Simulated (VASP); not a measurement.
**Zr3SiC (an interface model): relaxation of the atoms with PBE+D3(BJ)**

The system is Zr3SiC (an interface model).

```
Zr Si C
1.0
     3.09127    0.00000    0.00000
    -1.54564    2.67712    0.00000
     0.00000    0.00000   22.00500
Zr Si C
3 1 1
Cartesian
  0.0000 1.7847 7.0000
  1.5456 0.8924 9.5525
  0.0000 1.7847 12.1050
  3.0913 0.0000 15.0050
  0.0000 1.7847 15.0050
```

```
Program                   : VASP 6.6.1
Task                      : relaxation of the atoms
Functional                : PBE
Dispersion                : D3(BJ)
Potentials or basis       : VASP PAW PBE potentials, release 64 (Zr_sv, Si, C)
Cutoff                    : 520 eV
k mesh                    : 8 × 8 × 1
Occupations               : methfessel-paxton, width 0.1 eV
Spin                      : no spin polarisation
Dipole correction         : yes
Atoms held fixed (from 0) : [0]
Further INCAR settings    : ALGO = Normal; EDIFF = 1e-07; NELMDL = -8; IBRION = 2; EDIFFG = -0.08; NSW = 80
```

The energy gained by relaxing is 110.1 meV/atom. The ionic steps are 18 and the band gap on the k mesh is zero (bands 22 and 23 overlap by 0.88 eV). The dispersion energy per atom is -0.356 eV.

Step by step:
```csv
step,energy change (eV),largest force on free atoms (eV/Å),pressure (GPa)
1,0.0000,1.4479,0.81
2,-0.1739,1.2284,0.60
3,-0.3845,1.0029,0.52
4,-0.4729,0.6801,0.92
5,-0.4845,0.5490,1.21
6,-0.5261,0.2380,1.09
7,-0.5278,0.2357,1.07
8,-0.5333,0.1414,1.03
9,-0.5343,0.1014,1.00
10,-0.5360,0.0854,1.08
11,-0.5379,0.1678,1.26
12,-0.5391,0.1585,1.29
13,-0.5422,0.1308,1.38
14,-0.5461,0.0991,1.56
15,-0.5446,0.2747,1.93
16,-0.5470,0.1666,1.70
17,-0.5486,0.1308,1.74
18,-0.5504,0.0456,1.85
```

Final structure:
```
CELL_PARAMETERS angstrom
3.09127 0.00000 0.00000
-1.54564 2.67712 0.00000
0.00000 0.00000 22.00500
ATOMIC_POSITIONS crystal
Zr 0.33333 0.66667 0.31811
Zr 0.66667 0.33333 0.43275
Zr 0.33333 0.66667 0.55905
Si 0.00000 0.00000 0.66304
C 0.33333 0.66667 0.66985
```

Levels at points of the mesh, in eV from the Fermi level:
| k point | band 18 | band 19 | band 20 | band 21 | band 22 | band 23 | band 24 | band 25 | band 26 |
| --- | --- | --- | --- | --- | --- | --- | --- | --- | --- |
| (0.00, 0.00, 0.00) | -2.43 | -2.43 | -0.40 | 0.13 | 0.79 | 1.08 | 1.08 | 1.24 | 1.24 |
| (0.50, 0.00, 0.00) | -2.59 | -1.99 | -1.86 | -1.28 | -0.30 | 0.69 | 1.36 | 1.59 | 2.15 |

It took 34 min on 1 thread of Intel Xeon 8259CL (shared host), peak memory 0.34 GiB.
